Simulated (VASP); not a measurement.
W:

```
W
1.0
    -1.59234    1.59234    1.59234
     1.59234   -1.59234    1.59234
     1.59234    1.59234   -1.59234
W
1
Cartesian
  0.0000 0.0000 0.0000
```

Base run:

* Program: VASP 6.6.1
* Functional: PBE
* Potentials or basis: VASP PAW PBE potentials, release 64 (W_sv)
* Cutoff: 500 eV
* k mesh: 8 × 8 × 8
* Occupations: gaussian, width 0.05 eV
* Spin: no spin polarisation

Its results: band gap on the k mesh zero (bands 7 and 8 overlap by 6.23 eV); pressure 0.5 GPa.

Problem. The run is repeated on the same cell with these changes: functional from PBE to r2SCAN; cutoff from 500 eV to 550 eV; k mesh from 8 × 8 × 8 to 18 × 18 × 18. What comes out?

Solution. Band gap on the k mesh zero (bands 7 and 8 overlap by 6.45 eV); pressure -3.6 GPa.

Several settings changed at once.

Caveats: spin-orbit coupling is left out, which moves the levels of the heavy elements; the cell stands under tension (at least some runs); the PAW data sets were made with another functional, which shifts forces and pressure a little (at least some runs).

Wall times: PBE single point, 5.9 s on one MPI rank of AMD EPYC (Zen 3); r2SCAN single point, 2.7 min on one MPI rank of Intel Xeon 8481C. Launch command: `mpirun -np 1 vasp_std > vasp.out`. Each time covers all that its run computed. The hosts were shared, so the times are rough.
